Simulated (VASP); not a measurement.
# W in VASP: single point with r2SCAN

Aim: the single point of W with r2SCAN.

Program: VASP 6.6.1. These are calculated values, not measurements. Logs are shortened: lines on timing, memory, paths and dates and some standing lists are left out, and cuts for length are marked.

**1. The cell of the first run**

The cell holds a slab with vacuum, 5 atoms: a = 3.169 Å, b = 3.169 Å, c = 22.337 Å, α = 90.00°, β = 90.00°, γ = 90.00°.

**2. Single point, r2SCAN**

Input file POSCAR:

```
W
1.0
    3.1686210655      0.0000000000      0.0000000000
    0.0000000000      3.1686210655      0.0000000000
    0.0000000000      0.0000000000     22.3372000000
W
5
Direct
    0.0000000000      0.0000000000      0.3650615703
    0.5000000000      0.5000000000      0.4280451031
    0.0000000000      0.0000000000      0.4999999963
    0.5000000000      0.5000000000      0.5719548985
    0.0000000000      0.0000000000      0.6349384318
```

Input file INCAR.step1:

```
SYSTEM = W
PREC     = Accurate       ! precision mode
ENCUT    = 440            ! plane-wave cutoff, eV
ISMEAR   = -1             ! smearing method
SIGMA    = 0.08           ! smearing width, eV
LREAL    = .False.        ! projectors in reciprocal space
LASPH    = .True.         ! aspherical terms in the spheres
NELM     = 120            ! most SCF steps
NBANDS   = 43             ! bands
GGA      = PE             ! functional
ALGO     = Normal         ! electronic algorithm
EDIFF    = 1E-5           ! SCF threshold, eV
LWAVE    = .True.         ! write WAVECAR
LCHARG   = .False.        ! write CHGCAR
GGA_COMPAT= .False.      
NELMDL   = -8
```

Input file INCAR.step2:

```
SYSTEM = W
PREC     = Accurate       ! precision mode
ENCUT    = 440            ! plane-wave cutoff, eV
EDIFF    = 1E-6           ! SCF threshold, eV
ISMEAR   = -1             ! smearing method
SIGMA    = 0.08           ! smearing width, eV
LREAL    = .False.        ! projectors in reciprocal space
LASPH    = .True.         ! aspherical terms in the spheres
NELM     = 120            ! most SCF steps
ALGO     = Normal         ! electronic algorithm
ISIF     = 2              ! what is computed and relaxed
LWAVE    = .False.        ! write WAVECAR
LCHARG   = .False.        ! write CHGCAR
METAGGA  = R2SCAN         ! meta-GGA
LMIXTAU  = .True.       
NBANDS   = 43             ! bands
ISTART   = 1            
GGA_COMPAT= .False.
```

Input file KPOINTS:

```
Automatic mesh
0
Gamma
  10 10 1
  0 0 0
```

Potentials or basis: VASP PAW PBE potentials, release 64 (W_sv).

Started as:

```console
> cat potpaw_PBE.64/W_sv/POTCAR > POTCAR
> cp INCAR.step1 INCAR
> mpirun -np 1 vasp_std > vasp.out
> cp INCAR.step2 INCAR
> mpirun -np 1 vasp_std > vasp.out
```

OUTCAR:

```text
SYSTEM = W
   PREC = Accurate
   ENCUT = 440
   EDIFF = 1E-6
   ISMEAR = -1
   LREAL = .False.
   LASPH = .True.
   NELM = 120
   ISIF = 2
   METAGGA = R2SCAN
   ISTART = 1

 ion  position               nearest neighbor table
   1  0.000  0.000  0.365-   2 2.65   2 2.65   2 2.65   2 2.65   3 3.01
   2  0.500  0.500  0.428-   1 2.65   1 2.65   1 2.65   1 2.65   3 2.76   3 2.76   3 2.76   3 2.76
                             4 3.21
   3  0.000  0.000  0.500-   2 2.76   2 2.76   2 2.76   2 2.76   4 2.76   4 2.76   4 2.76   4 2.76
                             1 3.01   5 3.01
   4  0.500  0.500  0.572-   5 2.65   5 2.65   5 2.65   5 2.65   3 2.76   3 2.76   3 2.76   3 2.76
                             2 3.21
   5  0.000  0.000  0.635-   4 2.65   4 2.65   4 2.65   4 2.65   3 3.01

  LATTYP: Found a simple tetragonal cell.
 ALAT       =     3.1686210655
 C/A-ratio  =     7.0495018301

  Lattice vectors:

 A1 = (   3.1686210655,   0.0000000000,   0.0000000000)
 A2 = (   0.0000000000,   3.1686210655,   0.0000000000)
 A3 = (   0.0000000000,   0.0000000000,  22.3372000000)

Analysis of symmetry for initial positions (statically):
=====================================================================
 Subroutine PRICEL returns:
 Original cell was already a primitive cell.

 Routine SETGRP: Setting up the symmetry group for a
 simple tetragonal supercell.

 Subroutine GETGRP returns: Found 16 space group operations
 (whereof 16 operations were pure point group operations)
 out of a pool of 16 trial point group operations.

The static configuration has the point symmetry D_4h.

Analysis of symmetry for dynamics (positions and initial velocities):
=====================================================================
 Subroutine PRICEL returns:
 Original cell was already a primitive cell.

 Routine SETGRP: Setting up the symmetry group for a
 simple tetragonal supercell.

 Subroutine GETGRP returns: Found 16 space group operations
 (whereof 16 operations were pure point group operations)
 out of a pool of 16 trial point group operations.

The dynamic configuration has the point symmetry D_4h.

 Subroutine INISYM returns: Found 16 space group operations
 (whereof 16 operations are pure point group operations),
 and found     1 'primitive' translations

----------------------------------------------------------------------------------------

[... 94 lines left out ...]
   EDIFF  = 0.1E-05   stopping-criterion for ELM
   LREAL  =      F    real-space projection
   EDIFFG = 0.1E-04   stopping-criterion for IOM
   NSW    =      0    number of steps for IOM
   IBRION =     -1    ionic relax: 0-MD 1-quasi-New 2-CG
   NFREE  =      0    steps in history (QN), initial steepest desc. (CG)
   ISIF   =      2    stress and relaxation
   ISYM   =      2    0-nonsym 1-usesym 2-fastsym
   POTIM  = 0.5000    time-step for ionic-motion
   TEBEG  =    0.0;   TEEND  =   0.0 temperature during run
   PSTRESS=    0.0 pullay stress
   NELECT =      70.0000    total number of electrons
   NUPDOWN=      -1.0000    fix difference up-down
   EMIN   =  10.00;   EMAX   =-10.00  energy-range for DOS
   EFERMI =   0.00;   METHOD = LEGACY
   ISMEAR =    -1;   SIGMA  =   0.08  broadening in eV -4-tet -1-fermi 0-gaus
   EFERMI_NEDOS =   21; number of points for ismear=-14 and -15
   IALGO  =     38    algorithm
   IMIX   =      4    mixing-type and parameters
     AMIX     =   0.40;   BMIX     =  1.00
     AMIX_MAG =   1.60;   BMIX_MAG =  1.00
  volume/ion in A,a.u.               =      44.85       302.69
  Fermi-wavevector in a.u.,A,eV,Ry     =   1.110498  2.098537 16.778780  1.233206
  Thomas-Fermi vector in A             =   2.247050
   LORBIT       =      0    0 simple, 1 ext, 2 COOP (PROOUT), +10 PAW based schemes
   METAGGA = R2SCAN    functional components
   LHFCALC =     F    Hartree Fock is set to
   AEXX    =    0.0000 exact exchange contribution
   IVDW    =     0    specifies the selected vdW correction
   LEPSILON=     F    determine dielectric tensor
   LRPA    =     F    only Hartree local field effects (RPA)
 non-spin polarized calculation
  energy-cutoff  :      440.00
  volume of cell :      224.27
 maximum number of plane-waves:      4741
 NGX is ok and might be reduce to    24

 number of electron      69.9999987 magnetization

 Free energy of the ion-electron system (eV)
  ---------------------------------------------------
  ext. energy  EPLUGINS =         0.00000000
  ---------------------------------------------------
  free energy    TOTEN  =      -251.25222637 eV

  energy without entropy =     -251.12837819  energy(sigma->0) =     -251.19030228

 E-fermi :   1.3886     XC(G=0):  -6.2367

 val. band max:        1.3866055459   @ k =   0.4000   0.1000   0.0000
 cond. band min:       1.3900498060   @ k =   0.3000   0.3000   0.0000
 fundamental gap:      0.0034442600
 Fermi energy:         1.3886157014

 k-point     1 :       0.0000    0.0000    0.0000
  band No.  band energies     occupation
      1     -74.6719      2.00000
      2     -74.4637      2.00000
      3     -74.4492      2.00000
      4     -74.2555      2.00000
      5     -74.2471      2.00000
      6     -38.4537      2.00000
[... 955 lines left out ...]
     42       4.7235      0.00000
     43       4.8387      0.00000

------------------------ aborting loop because EDIFF is reached ----------------------------------------

  FORCE on cell =-STRESS in cart. coord.  units (eV):
  Direction    XX          YY          ZZ          XY          YZ          ZX
  --------------------------------------------------------------------------------------
  -------------------------------------------------------------------------------------
  Total       -3.2822030     -3.2822030      0.4265573      0.0000000      0.0000000     -0.0000000
  in kB      -23.4480472    -23.4480472      3.0473242      0.0000000      0.0000000     -0.0000000
  external PRESSURE =     -14.6162567 kB  Pullay stress =       0.0000000 kB

 VOLUME and BASIS-vectors are now :
 -----------------------------------------------------------------------------
  energy-cutoff  :      440.00
  volume of cell :      224.27
      direct lattice vectors                 reciprocal lattice vectors
     3.168621066  0.000000000  0.000000000     0.315594695  0.000000000  0.000000000
     0.000000000  3.168621066  0.000000000     0.000000000  0.315594695  0.000000000
     0.000000000  0.000000000 22.337200000     0.000000000  0.000000000  0.044768368

 POSITION                                       TOTAL-FORCE (eV/Angst)
 -----------------------------------------------------------------------------------
      0.00000      0.00000      8.15445        -0.000000      0.000000     -0.079469
      1.58431      1.58431      9.56133         0.000000     -0.000000     -0.000390
      0.00000      0.00000     11.16860        -0.000000      0.000000      0.000000
      1.58431      1.58431     12.77587        -0.000000     -0.000000      0.000390
      0.00000      0.00000     14.18275        -0.000000     -0.000000      0.079469
 -----------------------------------------------------------------------------------
    total drift:                                0.000000      0.000000      0.000001

  FREE ENERGIE OF THE ION-ELECTRON SYSTEM (eV)
  ---------------------------------------------------
  free  energy   TOTEN  =      -251.2522263700 eV

  energy  without entropy=     -251.1283781941  energy(sigma->0) =     -251.19030228
```

OUTCAR.step1:

```text
SYSTEM = W
   PREC = Accurate
   ENCUT = 440
   ISMEAR = -1
   LREAL = .False.
   LASPH = .True.
[... 1197 lines left out ...]
      0.00000      0.00000     11.16860         0.000000     -0.000000      0.000000
      1.58431      1.58431     12.77587         0.000000      0.000000     -0.074451
      0.00000      0.00000     14.18275         0.000000     -0.000000      0.414894
 -----------------------------------------------------------------------------------
    total drift:                                0.000000      0.000000     -0.000002

  FREE ENERGIE OF THE ION-ELECTRON SYSTEM (eV)
  ---------------------------------------------------
  free  energy   TOTEN  =       -59.7123210470 eV

  energy  without entropy=      -59.5834815359  energy(sigma->0) =      -59.64790129
```

It took 26 min on 1 thread of Oxide Virtual Turin-like, shared host; peak memory 0.34 GiB.

Results:

```yaml
Free_energy: -251.2522 eV
Largest_force: 0.079 eV/Å
Band_gap_on_the_k_mesh: zero (bands 35 and 36 overlap by 1.99 eV)
```

Forces in eV/Å, atoms in the order of the input:
```
W    0.000  0.000 -0.079
W    0.000  0.000  0.000
W    0.000  0.000  0.000
W    0.000  0.000  0.000
W    0.000  0.000  0.079
```

Levels at points of the mesh, in eV from the Fermi level:
```csv
k point,band 33,band 34,band 35,band 36,band 37,band 38
"(0.00, 0.00, 0.00)",-0.70,-0.33,-0.31,-0.17,-0.02,-0.02
"(0.50, 0.00, 0.00)",-1.34,-0.12,0.06,0.27,1.30,1.69
"(0.50, 0.50, 0.00)",-1.23,1.71,1.71,1.88,2.10,2.34
```

Caveat: there is no dipole correction, which matters where the two faces differ; the PAW data sets were made with another functional, which shifts forces and pressure a little; spin-orbit coupling is left out, which moves the levels of the heavy elements.
